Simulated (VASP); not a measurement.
Wanted: the native input for a VASP 6.6.1 run.

```yaml
Task: single point
Functional: PBE
Potentials_or_basis: VASP PAW PBE potentials, release 64 (Be)
Cutoff: 600 eV
k_mesh: 6 × 6 × 6
Occupations: gaussian, width 0.1 eV
Spin: no spin polarisation
Dipole_correction: no
Further_INCAR_settings: ALGO = Normal; EDIFF = 1e-06; NBANDS = 16
```

The structure of Be lies in POSCAR:

```
Be
1.0
    2.5412449600      1.4671884600      3.2100123800
   -2.5412449600      1.4671884600      3.2100123800
    0.0000000000     -2.9343769300      3.2100123800
Be
7
Direct
    0.4157399000      0.1401304800      0.8131323700
    0.8131323700      0.4157399000      0.1401304800
    0.1401304800      0.8131323700      0.4157399000
    0.5842601000      0.8598695200      0.1868676300
    0.1868676300      0.5842601000      0.8598695200
    0.8598695200      0.1868676300      0.5842601000
    0.0000000000      0.0000000000      0.0000000000
```

The cell was generated, and may not be a known phase.

The input as run:

INCAR

```
SYSTEM = Be
PREC = Accurate ; ENCUT = 600
EDIFF = 1E-6 ; ISMEAR = 0
SIGMA = 0.1 ; LREAL = .FALSE.
LASPH = .TRUE. ; NELM = 120
ALGO = Normal ; ISIF = 2
LWAVE = .FALSE. ; LCHARG = .TRUE.
GGA = PE ; LELF = .TRUE.
LVHAR = .TRUE. ; NBANDS = 16
GGA_COMPAT = .FALSE.
```

KPOINTS

```
regular mesh
0
G
  6 6 6
  0 0 0
```

Potentials or basis: VASP PAW PBE potentials, release 64 (Be).

The run is started by

```bash
$ cat potpaw_PBE.64/Be/POTCAR > POTCAR
$ mpirun -np 1 vasp_std > vasp.out
```

Results of the run:

```yaml
Pressure: 12.6 GPa
Largest_force: 2.125 eV/Å
Band_gap_on_the_k_mesh: zero (bands 7 and 8 overlap by 3.67 eV)
```

Caveat: the stress differs along the axes, from 2 to 18 GPa; forces of over 1 eV/Å act on the atoms, so gaps and moduli don't describe the material at rest.

Wall time 71 s on 1 thread of Intel Xeon 8481C (shared host), peak memory 0.21 GiB.
